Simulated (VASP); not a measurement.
The system is Ta2Al3Sn.

```
Ta Al Sn
1.0
     3.82980    0.00000    0.00000
     0.00000    3.82980    0.00000
     0.00000    0.00000    6.37062
Ta Al Sn
2 3 1
Cartesian
  1.9149 0.0000 1.7019
  0.0000 1.9149 4.6688
  0.0000 0.0000 0.0000
  1.9149 0.0000 4.3042
  0.0000 1.9149 2.0665
  1.9149 1.9149 0.0000
```

The cell was generated, and may not be a known phase.

| Property | Result |
| --- | --- |
| Program | VASP 6.6.1 |
| Task | relaxation of cell and atoms |
| Functional | PBE |
| Potentials or basis | VASP PAW PBE potentials, release 64 (Ta_pv, Al, Sn_d) |
| Cutoff | 600 eV |
| k mesh | 4 × 4 × 4 |
| Occupations | gaussian, width 0.1 eV |
| Spin | no spin polarisation |

At the start: pressure 38.5 GPa; volume 15.57 Å³/atom.

Problem. Where does the relaxation end?

Solution. Over 14 steps the energy falls by 611.9 meV/atom and the volume is 18.28 Å³/atom (+17.4 %); space group P-4m2 (No. 115, to 0.1 Å) before and after.

Step by step:
| step | energy change (eV) | largest force (eV/Å) | pressure (GPa) | volume (Å³) |
| --- | --- | --- | --- | --- |
| 1 | 0.0000 | 6.6934 | 38.54 | 93.44 |
| 2 | -0.1398 | 0.5947 | -18.26 | 153.30 |
| 3 | -3.3253 | 0.5028 | -5.41 | 117.39 |
| 4 | -3.3487 | 0.6964 | -3.85 | 115.69 |
| 5 | -3.3521 | 0.8074 | -2.97 | 114.79 |
| 6 | -3.6469 | 0.3259 | -0.77 | 111.13 |
| 7 | -3.6598 | 0.2013 | 0.00 | 110.27 |
| 8 | -3.6598 | 0.1878 | 0.08 | 110.17 |
| 9 | -3.6633 | 0.1090 | -0.09 | 110.22 |
| 10 | -3.6658 | 0.1321 | -0.38 | 110.31 |
| 11 | -3.6681 | 0.1306 | 0.19 | 109.69 |
| 12 | -3.6682 | 0.1302 | 0.38 | 109.49 |
| 13 | -3.6702 | 0.0854 | 0.24 | 109.55 |
| 14 | -3.6716 | 0.0204 | -0.01 | 109.66 |

Final structure:
```
Ta Al Sn
1.0
     3.90029    0.00000    0.00000
     0.00000    3.90029    0.00000
     0.00000    0.00000    7.20861
Ta Al Sn
2 3 1
Direct
  0.50000 0.00000 0.30679
  0.00000 0.50000 0.69321
  0.00000 0.00000 0.00000
  0.50000 0.00000 0.67895
  0.00000 0.50000 0.32105
  0.50000 0.50000 0.00000
```

Caveat: the k points lie up to 0.40 Å⁻¹ apart in the final cell, too coarse for converged energies and pressures of a metal; the volume moved by over 15 % at a fixed basis, so the end points are rough.

Timing: the PBE cell relaxation behind this (6 atoms in its input) took 15 min of wall time on one MPI rank of Intel Xeon Platinum 8259CL (Skylake/Cascade Lake). Launch command: `mpirun -np 1 vasp_std > vasp.out`. The host was shared, so the time is rough.
